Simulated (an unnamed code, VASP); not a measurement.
One calculation of H2Ir12O, two programs

```
CELL_PARAMETERS angstrom
5.43132 0.00000 0.00000
-2.71566 4.70366 0.00000
0.00000 0.00000 23.04085
ATOMIC_POSITIONS crystal
Ir 0.33333 0.16667 0.34721
Ir 0.33333 0.66667 0.34721
Ir 0.83333 0.16667 0.34721
Ir 0.83333 0.66667 0.34721
Ir 0.66678 0.33347 0.44211
Ir 0.66734 0.83382 0.44150
Ir 0.16597 0.33261 0.44155
Ir 0.16584 0.83449 0.44156
Ir 0.99918 0.49963 0.53562
Ir 0.00171 0.99916 0.53769
Ir 0.50041 0.49970 0.53571
Ir 0.50021 0.00078 0.53552
O 0.97606 0.01016 0.63982
H 0.76860 0.88724 0.64075
H 0.00431 0.20339 0.64047
```

Alike in both runs: task single point; functional PBE; dispersion D3(BJ); k mesh 4 × 4 × 1; occupations gaussian, width 0.1 eV; no spin polarisation.

```csv
,VASP,unnamed code
version,VASP 6.6.1,unnamed code
potentials or method,"VASP PAW PBE potentials, release 64 (Ir, O, H)","scalar-relativistic, plane waves, PAW"
plane-wave cutoff (eV),520,420
valence electrons in the cell,116,212
```

```csv
,VASP,unnamed code,unnamed code less VASP
gap on the k mesh at the Fermi level (eV),none,none,-
rms of the force components (eV/Å),0.033,0.015,-0.0180
```

Atom by atom the forces differ by 0.029 eV/Å (rms over components). A gap of «none» marks a metal or a gap that the smearing closes. VASP's potentials hold 116 valence electrons a cell and the unnamed code's 212, so a difference there can come from the potentials and not from the codes.

Spin-orbit coupling is off throughout.

Run times:

|  | VASP | unnamed code |
| --- | --- | --- |
| wall time | not given | 21 s |
| run on | 1 core | 4 threads |
| processor | Intel Xeon 8259CL | Intel Xeon Platinum 8259CL (Skylake/Cascade Lake) |
| launch command | `mpirun -np 1 vasp_std > vasp.out` | `dft run input.yaml --threads 4 --pin off --max-ram 10240MiB --backend cpu --events-out ev --progress --plain --runs-dir out` |

Each run was timed once on a shared host, so it is rough. A time includes anything else that the run computed. The unnamed code was a development build.
